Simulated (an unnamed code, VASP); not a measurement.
**TaS2 in VASP and in the unnamed code**

```xyz
3
Lattice="3.2742 0.0000 0.0000 -1.6371 2.8356 0.0000 0.0000 0.0000 24.5200" Properties=species:S:1:pos:R:3 pbc="T T T"
S     1.6371    0.9452    7.8243
S     1.6371    0.9452   10.9460
Ta    0.0000    1.8904    9.3930
```

Alike in both runs: task single point; functional PBEsol; dispersion D3(BJ); k mesh 12 × 12 × 1; occupations gaussian, width 0.04 eV; no spin polarisation.

|  | VASP | unnamed code |
| --- | --- | --- |
| version | VASP 6.6.1 | unnamed code |
| potentials or method | VASP PAW PBE potentials, release 64 (S, Ta_pv), cutoff 400 eV | scalar-relativistic, plane waves, PAW |
| valence electrons in the cell | 23 | 25 |

|  | VASP | unnamed code | unnamed code less VASP |
| --- | --- | --- | --- |
| gap on the k mesh at the Fermi level (eV) | none | none | - |
| rms of the force components (eV/Å) | 0.083 | 0.080 | -0.0028 |

VASP's potentials were made for PBE, not for PBEsol, and the unnamed code warns of the same on its side. A gap of «none» marks a metal or a gap that the smearing closes. VASP's potentials hold 23 valence electrons a cell and the unnamed code's 25, so a difference there can come from the potentials and not from the codes.

Neither program's run includes spin-orbit coupling.

How long it took:

- unnamed code: 4.3 s of wall time on 2 threads of an AMD EPYC 7R43 (Zen 3), started by `dft run input.yaml --threads 2 --pin off --max-ram 5120MiB --backend cpu --events-out ev --progress --plain --runs-dir out`.

Each time is that of a single run on a shared host, so it is rough. A run may also have computed things that aren't shown. The unnamed code was a development build.
